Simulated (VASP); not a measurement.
Runs of VASP 6.6.1 on CsZnI3. The structure is that of space group Pm-3m (No. 221), or close to it. The cells are those of the table. 

```tsv
level	cell	cutoff (eV)	gap on the mesh (eV)	pressure (GPa)
PBE	a = 5.819 Å, 5 atoms	500	none	0.1
PBE	a = 5.760 Å, 5 atoms	500	none	(a)
r2SCAN	a = 5.876 Å, 5 atoms	550	none	-1.2
PBE	a = 5.933 Å, 5 atoms	500	none	-1.0
```

Alike in all rows: task single point; potentials or basis VASP PAW PBE potentials, release 64 (Cs_sv, Zn, I); no spin polarisation; k mesh 4 × 4 × 4; smearing fermi-dirac 0.02 eV.

Estimate the missing entries.

(a) 0.7.

Caveats: semilocal functionals underestimate gaps, and a narrow one can read as zero; spin-orbit coupling is left out, which moves the levels of the heavy elements; the PAW data sets were made with another functional, which shifts forces and pressure a little (at least some runs).

A k mesh can miss the band edges, and the runs leave out spin-orbit coupling on Cs, I.

A gap of «none» marks levels without a gap at the run's occupations.

Wall time of the runs with 5 atoms in the input: PBE single point (3 runs), 53 s to 1.8 min each; r2SCAN single point, 3.2 min. They ran on one MPI rank of Intel Xeon (Emerald Rapids) or Intel Xeon 8481C. This isn't a like-for-like benchmark. The hosts were shared with other jobs, which can slow a run.
